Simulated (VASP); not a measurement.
# CF4: single point with PBE+D3(BJ)

The system is CF4.

```
CELL_PARAMETERS angstrom
8.43714 0.00000 0.00000
0.00000 8.43714 0.00000
0.00000 0.00000 8.43714
ATOMIC_POSITIONS crystal
C 0.21176 0.55761 0.05381
C 0.94002 0.08134 0.90503
C 0.71393 0.62149 0.15610
C 0.53707 0.07680 0.56748
C 0.05381 0.48426 0.56308
C 0.41872 0.07908 0.07304
F 0.23113 0.71406 0.03656
F 0.25439 0.51465 0.20015
F 0.05967 0.52000 0.03083
F 0.30142 0.48147 0.94751
F 0.02862 0.20901 0.87183
F 0.80050 0.12866 0.96392
F 0.91726 0.99755 0.77215
F 0.01340 0.99077 0.01196
F 0.56308 0.65183 0.19535
F 0.81004 0.66944 0.27369
F 0.73156 0.46604 0.13355
F 0.75067 0.69952 0.02227
F 0.58697 0.14424 0.70176
F 0.39029 0.02103 0.58751
F 0.53753 0.18477 0.45181
F 0.63387 0.95752 0.52884
F 0.18822 0.41391 0.60857
F 0.96548 0.51691 0.69049
F 0.08801 0.61869 0.48681
F 0.97346 0.38719 0.46683
F 0.50731 0.20322 0.11582
F 0.32336 0.03852 0.19357
F 0.33214 0.11860 0.94645
F 0.51187 0.95572 0.03625
```

* Program: VASP 6.6.1
* Task: single point
* Functional: PBE
* Dispersion: D3(BJ)
* Potentials or basis: VASP PAW PBE potentials, release 64 (C, F)
* Cutoff: 520 eV
* k mesh: 1 × 1 × 1
* Occupations: fermi-dirac, width 0.02 eV
* Spin: no spin polarisation

```
Pressure                   : 0.9 GPa
Largest force              : 0.469 eV/Å
Dispersion energy per atom : -0.027 eV
```

Forces in eV/Å, atoms in the order of the input:
```
C    0.023  0.013 -0.015
C   -0.057  0.093 -0.058
C    0.057  0.136  0.015
C   -0.015 -0.001 -0.001
C   -0.007 -0.006 -0.004
C    0.033 -0.042  0.024
F    0.012  0.320 -0.040
F    0.128 -0.148  0.353
F   -0.374 -0.061 -0.064
F    0.237 -0.158 -0.226
F    0.092  0.158 -0.053
F   -0.199  0.093  0.067
F   -0.083 -0.156 -0.261
F    0.216 -0.217  0.296
F   -0.192  0.099  0.104
F    0.054  0.093  0.076
F    0.072 -0.396 -0.070
F    0.033  0.072 -0.102
F    0.143  0.188  0.375
F   -0.427 -0.158  0.058
F    0.004  0.329 -0.334
F    0.280 -0.341 -0.117
F    0.384 -0.208  0.107
F   -0.254  0.112  0.321
F    0.081  0.381 -0.181
F   -0.209 -0.250 -0.262
F    0.210  0.217  0.089
F   -0.188 -0.061  0.163
F   -0.199  0.034 -0.233
F    0.145 -0.135 -0.028
```

Stress tensor (GPa, compression positive):
```
 1.13 -0.05  0.13
-0.05  0.76 -0.01
 0.13 -0.01  0.85
```

Levels at points of the mesh, in eV from the Fermi level:
```csv
k point,band 92,band 93,band 94,band 95,band 96,band 97,band 98,band 99,band 100,band 101
"(0.00, 0.00, 0.00)",-0.64,-0.62,-0.60,-0.57,-0.56,8.21,10.17,10.37,10.46,10.52
```

It took 2.1 min on 1 thread of Intel(R) Xeon(R) Platinum 8259CL CPU @ 2.50GHz (Skylake/Cascade Lake), on a shared host, peak memory 0.59 GiB.

Caveat: the k points lie up to 0.74 Å⁻¹ apart.
